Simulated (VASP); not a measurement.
# Sn (Fd-3m) in VASP: further runs, part 2 of 2

VASP 6.6.1.

## (4) Single point, PBE (35.41 Å³/atom)

This run uses another cell than the first one, of 35.41 Å³/atom.

INCAR reads:

```
  PREC = Accurate
  ENCUT = 520
  EDIFF = 1E-6
  ISMEAR = -1
  SIGMA = 0.1
  LREAL = False
  LASPH = True
  NELM = 100
  ALGO = Normal
  ISIF = 2
  LWAVE = False
  LCHARG = False
  GGA = PE
  NBANDS = 21
```

KPOINTS reads:

```
regular mesh
0
Gamma
  14 14 14
```

POSCAR reads:

```
Sn
1.0
    0.0000000000      3.2839093647      3.2839093647
    3.2839093647      0.0000000000      3.2839093647
    3.2839093647      3.2839093647      0.0000000000
Sn
2
Direct
    0.5000000000      0.5000000000      0.5000000000
    0.7500000000      0.7500000000      0.7500000000
```

Potentials or basis: VASP PAW PBE potentials, release 64 (Sn_d).

On the command line:

```
$ cat potpaw_PBE.64/Sn_d/POTCAR > POTCAR
$ mpirun -np 1 vasp_std > vasp.out
```

OUTCAR:

```text
PREC = Accurate
   ENCUT = 520
   EDIFF = 1E-6
   ISMEAR = -1
   LREAL = False
   LASPH = True
   NELM = 100
   ISIF = 2
   GGA = PE

 ion  position               nearest neighbor table
   1  0.500  0.500  0.500-   2 2.84   2 2.84   2 2.84   2 2.84
   2  0.750  0.750  0.750-   1 2.84   1 2.84   1 2.84   1 2.84

  LATTYP: Found a face centered cubic cell.
 ALAT       =     6.5678187294

  Lattice vectors:

 A1 = (   0.0000000000,   3.2839093647,   3.2839093647)
 A2 = (   3.2839093647,   0.0000000000,   3.2839093647)
 A3 = (   3.2839093647,   3.2839093647,   0.0000000000)

Analysis of symmetry for initial positions (statically):
=====================================================================
 Subroutine PRICEL returns:
 Original cell was already a primitive cell.

 Routine SETGRP: Setting up the symmetry group for a
 face centered cubic supercell.

 Subroutine GETGRP returns: Found 48 space group operations
 (whereof 24 operations were pure point group operations)
 out of a pool of 48 trial point group operations.

The static configuration has the point symmetry T_d .
 The point group associated with its full space group is O_h .

Analysis of symmetry for dynamics (positions and initial velocities):
=====================================================================
 Subroutine PRICEL returns:
 Original cell was already a primitive cell.

 Routine SETGRP: Setting up the symmetry group for a
 face centered cubic supercell.

 Subroutine GETGRP returns: Found 48 space group operations
 (whereof 24 operations were pure point group operations)
 out of a pool of 48 trial point group operations.

The dynamic configuration has the point symmetry T_d .
 The point group associated with its full space group is O_h .

 Subroutine INISYM returns: Found 48 space group operations
[... 108 lines left out ...]
   NELECT =      28.0000    total number of electrons
   NUPDOWN=      -1.0000    fix difference up-down
   EMIN   =  10.00;   EMAX   =-10.00  energy-range for DOS
   EFERMI =   0.00;   METHOD = LEGACY
   ISMEAR =    -1;   SIGMA  =   0.10  broadening in eV -4-tet -1-fermi 0-gaus
   EFERMI_NEDOS =   21; number of points for ismear=-14 and -15
   IALGO  =     38    algorithm
   IMIX   =      4    mixing-type and parameters
     AMIX     =   0.40;   BMIX     =  1.00
     AMIX_MAG =   1.60;   BMIX_MAG =  1.00
  volume/ion in A,a.u.               =      35.41       238.98
  Fermi-wavevector in a.u.,A,eV,Ry     =   1.201507  2.270519 19.641634  1.443619
  Thomas-Fermi vector in A             =   2.337314
   LORBIT       =      0    0 simple, 1 ext, 2 COOP (PROOUT), +10 PAW based schemes
   GGA     = PE    functional components
   LHFCALC =     F    Hartree Fock is set to
   AEXX    =    0.0000 exact exchange contribution
   IVDW    =     0    specifies the selected vdW correction
   LEPSILON=     F    determine dielectric tensor
   LRPA    =     F    only Hartree local field effects (RPA)
 non-spin polarized calculation
  energy-cutoff  :      520.00
  volume of cell :       70.83
 maximum number of plane-waves:      1925
   NGX = 17   NGY = 17   NGZ = 17

 number of electron      27.9999984 magnetization

 Free energy of the ion-electron system (eV)
  ---------------------------------------------------
  ext. energy  EPLUGINS =         0.00000000
  ---------------------------------------------------
  free energy    TOTEN  =        -7.68247756 eV

  energy without entropy =       -7.67742014  energy(sigma->0) =       -7.67994885

 E-fermi :   5.3084     XC(G=0):  -8.7199

 val. band max:        5.2523100048   @ k =   0.0714   0.0000   0.0000
 cond. band min:       5.3170334232   @ k =   0.3571   0.0000   0.0000
 fundamental gap:      0.0647234183
 Fermi energy:         5.3083885087

 k-point     1 :       0.0000    0.0000    0.0000
  band No.  band energies     occupation
      1     -16.3502      2.00000
      2     -16.3502      2.00000
      3     -16.3502      2.00000
      4     -16.2954      2.00000
      5     -16.2954      2.00000
      6     -16.0147      2.00000
[... 565 lines left out ...]
     20      12.5525      0.00000
     21      13.1928      0.00000

 [... further k-points ...]

------------------------ aborting loop because EDIFF is reached ----------------------------------------

  FORCE on cell =-STRESS in cart. coord.  units (eV):
  Direction    XX          YY          ZZ          XY          YZ          ZX
  --------------------------------------------------------------------------------------
  -------------------------------------------------------------------------------------
  Total        0.6755221      0.6755221      0.6755221      0.0000000     -0.0000000     -0.0000000
  in kB       15.2808201     15.2808201     15.2808201      0.0000000     -0.0000000     -0.0000000
  external PRESSURE =      15.2808201 kB  Pullay stress =       0.0000000 kB

 VOLUME and BASIS-vectors are now :
 -----------------------------------------------------------------------------
  energy-cutoff  :      520.00
  volume of cell :       70.83
      direct lattice vectors                 reciprocal lattice vectors
     0.000000000  3.283909365  3.283909365    -0.152257552  0.152257552  0.152257552
     3.283909365  0.000000000  3.283909365     0.152257552 -0.152257552  0.152257552
     3.283909365  3.283909365  0.000000000     0.152257552  0.152257552 -0.152257552

 POSITION                                       TOTAL-FORCE (eV/Angst)
 -----------------------------------------------------------------------------------
      3.28391      3.28391      3.28391         0.000000      0.000000      0.000000
      4.92586      4.92586      4.92586        -0.000000     -0.000000     -0.000000
 -----------------------------------------------------------------------------------
    total drift:                                0.000000      0.000000      0.000000

  FREE ENERGIE OF THE ION-ELECTRON SYSTEM (eV)
  ---------------------------------------------------
  free  energy   TOTEN  =        -7.6824775627 eV

  energy  without entropy=       -7.6774201431  energy(sigma->0) =       -7.67994885
```

OSZICAR:

```text
N       E                     dE             d eps       ncg     rms          rms(c)
DAV:   1     0.230047743572E+03    0.23005E+03   -0.14892E+04  4398   0.192E+03
DAV:   2     0.174043820483E+02   -0.21264E+03   -0.20817E+03  4388   0.446E+02
DAV:   3    -0.692260241465E+01   -0.24327E+02   -0.24177E+02  5148   0.140E+02
DAV:   4    -0.770759940167E+01   -0.78500E+00   -0.78465E+00  4978   0.284E+01
DAV:   5    -0.773457938535E+01   -0.26980E-01   -0.26980E-01  6254   0.513E+00    0.305E+00
DAV:   6    -0.769770149910E+01    0.36878E-01   -0.26507E-02  5979   0.198E+00    0.179E+00
DAV:   7    -0.768030768556E+01    0.17394E-01   -0.41894E-02  4773   0.214E+00    0.160E-01
DAV:   8    -0.768207334025E+01   -0.17657E-02   -0.57584E-03  4928   0.857E-01    0.476E-02
DAV:   9    -0.768244684880E+01   -0.37351E-03   -0.48808E-04  5031   0.167E-01    0.129E-02
DAV:  10    -0.768247294386E+01   -0.26095E-04   -0.42582E-05  5565   0.468E-02    0.576E-03
DAV:  11    -0.768247776139E+01   -0.48175E-05   -0.71752E-06  3866   0.220E-02    0.107E-03
DAV:  12    -0.768247756273E+01    0.19865E-06   -0.45720E-07  3654   0.980E-03
   1 F= -.76824776E+01 E0= -.76799489E+01  d E =-.505742E-02
```

stdout:

```text
POSCAR found type information on POSCAR Sn
 POSCAR found :  1 types and       2 ions
 scaLAPACK will be used
 LDA part: xc-table for (Slater+PW92), standard interpolation
 POSCAR, INCAR and KPOINTS ok, starting setup
 FFT: planning ... GRIDC
 FFT: planning ... GRID_SOFT
 FFT: planning ... GRID
 WAVECAR not read
 entering main loop
```

Wall time 2 min (1 thread of AMD EPYC 7R13 (Zen 3), shared host); peak memory 0.24 GiB.

Results:

```
Free energy            : -7.6825 eV
Pressure               : 1.5 GPa
Band gap on the k mesh : zero (bands 14 and 15 overlap by 0.16 eV)
```

Caveat: spin-orbit coupling is left out, which moves the levels of the heavy elements.

## (5) Single point, PBE

This run uses another cell than the first one, of 36.89 Å³/atom.

INCAR reads:

```
SYSTEM = Sn
ALGO = Normal ; EDIFF = 1E-7
ENCUT = 520 ; GGA = PE
ISIF = 2 ; ISMEAR = -1
LASPH = .True. ; LCHARG = .True.
LELF = .True. ; LREAL = .False.
LVHAR = .True. ; LWAVE = .False.
NBANDS = 21 ; NELM = 100
PREC = Accurate ; SIGMA = 0.1
```

KPOINTS reads:

```
k-points
0
Gamma
  14 14 14
  0 0 0
```

POSCAR reads:

```
Sn
1.0
    0.0000000000      3.3289000152      3.3289000152
    3.3289000152      0.0000000000      3.3289000152
    3.3289000152      3.3289000152      0.0000000000
Sn
2
Direct
    0.5000000000      0.5000000000      0.5000000000
    0.7500000000      0.7500000000      0.7500000000
```

Potentials or basis: VASP PAW PBE potentials, release 64 (Sn_d).

On the command line:

```
$ cat potpaw_PBE.64/Sn_d/POTCAR > POTCAR
$ mpirun -np 1 vasp_std > vasp.out
```

OUTCAR:

```text
SYSTEM = Sn
   EDIFF = 1E-7
   ENCUT = 520
   GGA = PE
   ISIF = 2
   ISMEAR = -1
   LASPH = .True.
   LREAL = .False.
   NELM = 100
   PREC = Accurate

 ion  position               nearest neighbor table
   1  0.500  0.500  0.500-   2 2.88   2 2.88   2 2.88   2 2.88
   2  0.750  0.750  0.750-   1 2.88   1 2.88   1 2.88   1 2.88

  LATTYP: Found a face centered cubic cell.
 ALAT       =     6.6578000304

  Lattice vectors:

 A1 = (   0.0000000000,   3.3289000152,   3.3289000152)
 A2 = (   3.3289000152,   0.0000000000,   3.3289000152)
 A3 = (   3.3289000152,   3.3289000152,   0.0000000000)

Analysis of symmetry for initial positions (statically):
=====================================================================
 Subroutine PRICEL returns:
 Original cell was already a primitive cell.

 Routine SETGRP: Setting up the symmetry group for a
 face centered cubic supercell.

 Subroutine GETGRP returns: Found 48 space group operations
 (whereof 24 operations were pure point group operations)
 out of a pool of 48 trial point group operations.

The static configuration has the point symmetry T_d .
 The point group associated with its full space group is O_h .

Analysis of symmetry for dynamics (positions and initial velocities):
=====================================================================
 Subroutine PRICEL returns:
 Original cell was already a primitive cell.

 Routine SETGRP: Setting up the symmetry group for a
 face centered cubic supercell.

 Subroutine GETGRP returns: Found 48 space group operations
 (whereof 24 operations were pure point group operations)
 out of a pool of 48 trial point group operations.

The dynamic configuration has the point symmetry T_d .
 The point group associated with its full space group is O_h .

 Subroutine INISYM returns: Found 48 space group operations
 (whereof 24 operations are pure point group operations),
 and found     1 'primitive' translations

----------------------------------------------------------------------------------------

                                     Primitive cell

  volume of cell :      73.7789

  direct lattice vectors                    reciprocal lattice vectors
     0.000000000  3.328900015  3.328900015    -0.150199765  0.150199765  0.150199765
     3.328900015  0.000000000  3.328900015     0.150199765 -0.150199765  0.150199765
     3.328900015  3.328900015  0.000000000     0.150199765  0.150199765 -0.150199765

  length of vectors
     4.707775549  4.707775549  4.707775549     0.260153624  0.260153624  0.260153624

  position of ions in fractional coordinates (direct lattice)
     0.500000000  0.500000000  0.500000000
     0.750000000  0.750000000  0.750000000

  ion indices of the primitive-cell ions
   primitive index   ion index
                 1           1
                 2           2

----------------------------------------------------------------------------------------

 KPOINTS: k-points

Automatic generation of k-mesh.
 Grid dimensions read from file:
 generate k-points for:   14   14   14

 Generating k-lattice:

  Cartesian coordinates                     Fractional coordinates (reciprocal lattice)
    -0.010728555  0.010728555  0.010728555     0.071428571  0.000000000  0.000000000
     0.010728555 -0.010728555  0.010728555     0.000000000  0.071428571  0.000000000
     0.010728555  0.010728555 -0.010728555     0.000000000  0.000000000  0.071428571

  Length of vectors
     0.018582402  0.018582402  0.018582402

  Shift w.r.t. Gamma in fractional coordinates (k-lattice)
     0.000000000  0.000000000  0.000000000

 Subroutine IBZKPT returns following result:
 ===========================================

 Found    104 irreducible k-points:

 Following reciprocal coordinates:
            Coordinates               Weight
  0.000000  0.000000  0.000000      1.000000
  0.071429  0.000000  0.000000      8.000000
  0.142857  0.000000  0.000000      8.000000
  0.214286  0.000000  0.000000      8.000000
  0.285714  0.000000  0.000000      8.000000
  0.357143  0.000000  0.000000      8.000000
[... 16 lines left out ...]
  0.214286  0.142857  0.000000     24.000000
  0.285714  0.142857  0.000000     24.000000
 [... further k-points ...]
   k-points           NKPTS =    104   k-points in BZ     NKDIM =    104   number of bands    NBANDS=     21
   number of dos      NEDOS =    301   number of ions     NIONS =      2
   total plane-waves  NPLWV =  46656
   dimension x,y,z NGX =    36 NGY =   36 NGZ =   36
   dimension x,y,z NGXF=    72 NGYF=   72 NGZF=   72
   ions per type =               2
   NGX,Y,Z   is equivalent  to a cutoff of  12.71, 12.71, 12.71 a.u.
   NGXF,Y,Z  is equivalent  to a cutoff of  25.43, 25.43, 25.43 a.u.
 SYSTEM =  Sn
   PREC   = accura    normal or accurate (medium, high low for compatibility)
   ISTART =      0    job   : 0-new  1-cont  2-samecut
   ICHARG =      2    charge: 1-file 2-atom 10-const
   ISPIN  =      1    spin polarized calculation?
   LNONCOLLINEAR =      F non collinear calculations
   LSORBIT =      F    spin-orbit coupling
   LASPH  =      T    aspherical Exc in radial PAW
   ENCUT  =  520.0 eV  38.22 Ry    6.18 a.u.   8.75  8.75  8.75*2*pi/ulx,y,z
   NELM   =    100;   NELMIN=  2; NELMDL= -5     # of ELM steps
   EDIFF  = 0.1E-06   stopping-criterion for ELM
   LREAL  =      F    real-space projection
   EDIFFG = 0.1E-05   stopping-criterion for IOM
   NSW    =      0    number of steps for IOM
   IBRION =     -1    ionic relax: 0-MD 1-quasi-New 2-CG
   NFREE  =      0    steps in history (QN), initial steepest desc. (CG)
   ISIF   =      2    stress and relaxation
   ISYM   =      2    0-nonsym 1-usesym 2-fastsym
   POTIM  = 0.5000    time-step for ionic-motion
   TEBEG  =    0.0;   TEEND  =   0.0 temperature during run
   PSTRESS=    0.0 pullay stress
   NELECT =      28.0000    total number of electrons
   NUPDOWN=      -1.0000    fix difference up-down
   EMIN   =  10.00;   EMAX   =-10.00  energy-range for DOS
   EFERMI =   0.00;   METHOD = LEGACY
   ISMEAR =    -1;   SIGMA  =   0.10  broadening in eV -4-tet -1-fermi 0-gaus
   EFERMI_NEDOS =   21; number of points for ismear=-14 and -15
   IALGO  =     38    algorithm
   IMIX   =      4    mixing-type and parameters
     AMIX     =   0.40;   BMIX     =  1.00
     AMIX_MAG =   1.60;   BMIX_MAG =  1.00
  volume/ion in A,a.u.               =      36.89       248.94
  Fermi-wavevector in a.u.,A,eV,Ry     =   1.185269  2.239833 19.114301  1.404862
  Thomas-Fermi vector in A             =   2.321466
   LORBIT       =      0    0 simple, 1 ext, 2 COOP (PROOUT), +10 PAW based schemes
   GGA     = PE    functional components
   LHFCALC =     F    Hartree Fock is set to
   AEXX    =    0.0000 exact exchange contribution
   IVDW    =     0    specifies the selected vdW correction
   LEPSILON=     F    determine dielectric tensor
   LRPA    =     F    only Hartree local field effects (RPA)
 non-spin polarized calculation
  energy-cutoff  :      520.00
  volume of cell :       73.78
 maximum number of plane-waves:      2012
   NGX = 17   NGY = 17   NGZ = 17

 number of electron      28.0000008 magnetization

 Free energy of the ion-electron system (eV)
  ---------------------------------------------------
  ext. energy  EPLUGINS =         0.00000000
  ---------------------------------------------------
  free energy    TOTEN  =        -7.69606887 eV

  energy without entropy =       -7.68998779  energy(sigma->0) =       -7.69302833

 E-fermi :   4.8812     XC(G=0):  -8.5447

 val. band max:        4.8533015669   @ k =   0.0714   0.0000   0.0000
 cond. band min:       4.9471354339   @ k =   0.0000   0.0000   0.0000
 fundamental gap:      0.0938338670
 Fermi energy:         4.8812142069

 k-point     1 :       0.0000    0.0000    0.0000
  band No.  band energies     occupation
      1     -16.6896      2.00000
      2     -16.6896      2.00000
      3     -16.6896      2.00000
      4     -16.6399      2.00000
      5     -16.6399      2.00000
      6     -16.3884      2.00000
[... 13 lines left out ...]
     20      12.6405      0.00000
     21      12.6405      0.00000
[... 529 lines left out ...]
 k-point    24 :       0.2857    0.1429    0.0000
  band No.  band energies     occupation
      1     -16.7175      2.00000
      2     -16.7099      2.00000
      3     -16.6799      2.00000
      4     -16.6081      2.00000
      5     -16.5829      2.00000
      6     -16.4680      2.00000
[... 13 lines left out ...]
     20      12.0561      0.00000
     21      12.7090      0.00000

 [... further k-points ...]

------------------------ aborting loop because EDIFF is reached ----------------------------------------

  FORCE on cell =-STRESS in cart. coord.  units (eV):
  Direction    XX          YY          ZZ          XY          YZ          ZX
  --------------------------------------------------------------------------------------
  -------------------------------------------------------------------------------------
  Total       -0.0349888     -0.0349888     -0.0349888      0.0000000      0.0000000     -0.0000000
  in kB       -0.7598132     -0.7598132     -0.7598132      0.0000000      0.0000000     -0.0000000
  external PRESSURE =      -0.7598132 kB  Pullay stress =       0.0000000 kB

 VOLUME and BASIS-vectors are now :
 -----------------------------------------------------------------------------
  energy-cutoff  :      520.00
  volume of cell :       73.78
      direct lattice vectors                 reciprocal lattice vectors
     0.000000000  3.328900015  3.328900015    -0.150199765  0.150199765  0.150199765
     3.328900015  0.000000000  3.328900015     0.150199765 -0.150199765  0.150199765
     3.328900015  3.328900015  0.000000000     0.150199765  0.150199765 -0.150199765

 POSITION                                       TOTAL-FORCE (eV/Angst)
 -----------------------------------------------------------------------------------
      3.32890      3.32890      3.32890        -0.000000     -0.000000      0.000000
      4.99335      4.99335      4.99335         0.000000      0.000000     -0.000000
 -----------------------------------------------------------------------------------
    total drift:                                0.000000      0.000000      0.000000

  FREE ENERGIE OF THE ION-ELECTRON SYSTEM (eV)
  ---------------------------------------------------
  free  energy   TOTEN  =        -7.6960688729 eV

  energy  without entropy=       -7.6899877938  energy(sigma->0) =       -7.69302833
```

It took 2.1 min on 1 thread of AMD EPYC 7R13 (Zen 3), shared host; peak memory 0.25 GiB.

Results:

* Free energy: -7.6961 eV
* Pressure: -0.1 GPa
* Band gap on the k mesh: zero (bands 14 and 15 overlap by 0.23 eV)

Caveat: spin-orbit coupling is left out, which moves the levels of the heavy elements.

## (6) Overview

| task | cell | k mesh | cutoff (eV) | gap on the mesh (eV) | pressure (GPa) |
| --- | --- | --- | --- | --- | --- |
| relaxation of cell and atoms | relaxed from a = 4.590 Å, angles 60.0°, 2 atoms | 9 × 9 × 9 | 600 | none | 0.0 |
| single point | a = 4.579 Å, angles 60.0°, 2 atoms | 14 × 14 × 14 | 520 | none | 3.5 |
| single point | a = 4.644 Å, angles 60.0°, 2 atoms | 14 × 14 × 14 | 520 | none | 1.5 |
| single point | a = 4.708 Å, angles 60.0°, 2 atoms | 14 × 14 × 14 | 520 | none | -0.1 |

Alike in all rows: level PBE; potentials or basis VASP PAW PBE potentials, release 64 (Sn_d); no spin polarisation; smearing fermi-dirac 0.1 eV.

Caveats: spin-orbit coupling is left out, which moves the levels of the heavy elements; the cell stands under pressure (at least some runs).

Total energies depend on the potentials used, so only differences within one code and one set of settings carry meaning.

The gap in the log of VASP goes by the Fermi energy; the results here count the filled bands.